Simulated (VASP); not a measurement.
A run of VASP 6.6.1:

Contents of INCAR:

```
ALGO = Normal
EDIFF = 1E-6
ENCUT = 500
GGA = PE
GGA_COMPAT = F
ISIF = 2
ISMEAR = 0
LASPH = T
LCHARG = T
LELF = T
LREAL = F
LVHAR = T
LWAVE = F
NBANDS = 16
NELM = 120
PREC = Accurate
SIGMA = 0.02
```

File KPOINTS:

```
k-points
0
Gamma
  10 10 10
```

Contents of POSCAR:

```
InP
1.0
    0.0000000000      3.0112676421      3.0112676421
    3.0112676421      0.0000000000      3.0112676421
    3.0112676421      3.0112676421      0.0000000000
In P
1 1
Direct
    0.0000000000      0.0000000000      0.0000000000
    0.2500000000      0.2500000000      0.2500000000
```

Potentials or basis: VASP PAW PBE potentials, release 64 (In_d, P).

Launch:

```bash
$ cat potpaw_PBE.64/In_d/POTCAR potpaw_PBE.64/P/POTCAR > POTCAR
$ mpirun -np 1 vasp_std > vasp.out
```

Hardware: 1 thread of Intel(R) Xeon(R) Processor (Emerald Rapids), with other jobs on the host.

Estimate the wall time of this run.

Wall time 40 s on 1 thread of Intel(R) Xeon(R) Processor (Emerald Rapids), with other jobs on the host, peak memory 0.19 GiB. Counts: scf iterations 12, k points 47.
